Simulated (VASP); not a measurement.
Wanted: the native input for a VASP 6.6.1 run.

| Property | Result |
| --- | --- |
| Task | single point |
| Functional | PBEsol |
| Potentials or basis | VASP PAW PBE potentials, release 64 (Li_sv, Y_sv, Pt) |
| Cutoff | 650 eV |
| k mesh | 5 × 5 × 6, shifted |
| Occupations | fermi-dirac, width 0.0166 eV |
| Spin | no spin polarisation |
| Dipole correction | no |
| Further INCAR settings | ALGO = Normal; EDIFF = 1e-06; NBANDS = 19 |

The structure of LiYPt lies in POSCAR:

```
LiYPt
1.0
    4.5779200000      0.0103000000      0.0253150000
   -2.2800400000      4.0931480000      0.0190430000
    0.0160020000      0.0231390000      2.9197680000
Li Y Pt
1 1 1
Direct
    0.2791300000      0.6750160000      0.5986470000
    0.5973070000      0.2915190000      0.4175470000
    0.0225550000      0.9867040000      0.9551340000
```

These files were run (other wordings do the same):

INCAR

```
  PREC = Accurate
  ENCUT = 650
  EDIFF = 1E-6
  ISMEAR = -1
  SIGMA = 0.0166
  LREAL = False
  LASPH = True
  NELM = 120
  ALGO = Normal
  ISIF = 2
  LWAVE = False
  LCHARG = False
  GGA = PS
  NBANDS = 19
  GGA_COMPAT = False
```

KPOINTS

```
Automatic mesh
0
Gamma
  5 5 6
  0.5 0 0.5
```

Potentials or basis: VASP PAW PBE potentials, release 64 (Li_sv, Y_sv, Pt).

Command:

```bash
$ cat potpaw_PBE.64/Li_sv/POTCAR potpaw_PBE.64/Y_sv/POTCAR potpaw_PBE.64/Pt/POTCAR > POTCAR
$ mpirun -np 1 vasp_std > vasp.out
```

Results of the run:

| Property | Result |
| --- | --- |
| Pressure | 2.5 GPa |
| Largest force | 1.690 eV/Å |
| Band gap on the k mesh | zero (bands 12 and 13 overlap by 1.50 eV) |

Caveat: the stress differs along the axes, from -1 to 8 GPa; the PAW data sets were made with another functional, which shifts forces and pressure a little; spin-orbit coupling is left out, which moves the levels of the heavy elements.

Wall time 69 s on 1 thread of Intel(R) Xeon(R) Processor (Emerald Rapids) (shared host), peak memory 0.3 GiB.
